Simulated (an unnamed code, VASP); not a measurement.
One calculation of CdRe2, two programs

INCAR

```
  PREC = Accurate
  ENCUT = 600
  EDIFF = 1E-6
  ISMEAR = 0
  SIGMA = 0.1
  LREAL = False
  LASPH = True
  NELM = 60
  ALGO = Fast
  ISIF = 3
  LWAVE = False
  LCHARG = False
  GGA = PE
  IBRION = 2
  NSW = 100
  EDIFFG = -0.01
```

KPOINTS

```
Automatic mesh
0
Gamma
  10 10 10
```

Contents of POSCAR:

```
CdRe2
1.0
    0.0000000000      3.7396063785      3.7396063785
    3.7396063785      0.0000000000      3.7396063785
    3.7396063785      3.7396063785      0.0000000000
Cd Re
2 4
Direct
    0.5000000000      0.5000000000      0.5000000000
    0.7500000000      0.7500000000      0.7500000000
    0.1250000000      0.1250000000      0.1250000000
    0.6250000000      0.1250000000      0.1250000000
    0.1250000000      0.1250000000      0.6250000000
    0.1250000000      0.6250000000      0.1250000000
```

Input for the unnamed code:

```yaml
crystal:
  lattice:
    - [0.0, 3.7396063785, 3.7396063785]
    - [3.7396063785, 0.0, 3.7396063785]
    - [3.7396063785, 3.7396063785, 0.0]
  atoms:
    - { symbol: Cd, position: [0.5, 0.5, 0.5] }
    - { symbol: Cd, position: [0.75, 0.75, 0.75] }
    - { symbol: Re, position: [0.125, 0.125, 0.125] }
    - { symbol: Re, position: [0.625, 0.125, 0.125] }
    - { symbol: Re, position: [0.125, 0.125, 0.625] }
    - { symbol: Re, position: [0.125, 0.625, 0.125] }
basis:
  ecutwfc: 420
kpoints:
  mp_grid: { grid: [10, 10, 10] }
hamiltonian:
  xc: pbe
scf:
  occupations: { method: gaussian, width: 0.1 }
output:
  forces: true
  stress: true
  eigenvalues: true
relax:
  adjacent_minimum: "off"
  f_tol: 0.01
  max_steps: 80
  cell: { stress_tol: 0.05 }
```

Change from the starting cell: species swapped into the ErPt2 type (Fd-3m, No. 227).

Alike in both runs: task relaxation of cell and atoms; functional PBE; k mesh 10 × 10 × 10; occupations gaussian, width 0.1 eV; no spin polarisation.

```csv
,VASP,unnamed code
version,VASP 6.6.1,unnamed code
potentials or method,"VASP PAW PBE potentials, release 64 (Cd, Re)","scalar-relativistic, plane waves, PAW"
plane-wave cutoff (eV),600,420
valence electrons in the cell,52,100
```

```csv
,VASP,unnamed code,unnamed code less VASP
"gap on the k mesh at the Fermi level, each at its own relaxed structure (eV)",none,none,-
relaxed volume (Å³/atom),17.44,17.45,+0.010
relaxed length of the cell vector where the two differ most in proportion (Å),5.290,5.291,+0.0010
```

A gap of «none» marks a metal or a gap that the smearing closes. VASP's potentials hold 52 valence electrons a cell and the unnamed code's 100, so a difference there can come from the potentials and not from the codes.

Neither program's run includes spin-orbit coupling.

Run times:

- unnamed code: 75 s of wall time on 1 thread of an Arm Neoverse V1, started by `dft run input.yaml --threads 1 --pin off --max-ram 2048MiB --backend cpu --events-out ev --progress --plain --runs-dir out`.

Each run was timed once on a shared host, so it is rough. The unnamed code's time covers its whole relaxation, of 4 steps. The unnamed code was a development build. These times show the scale of the cost.
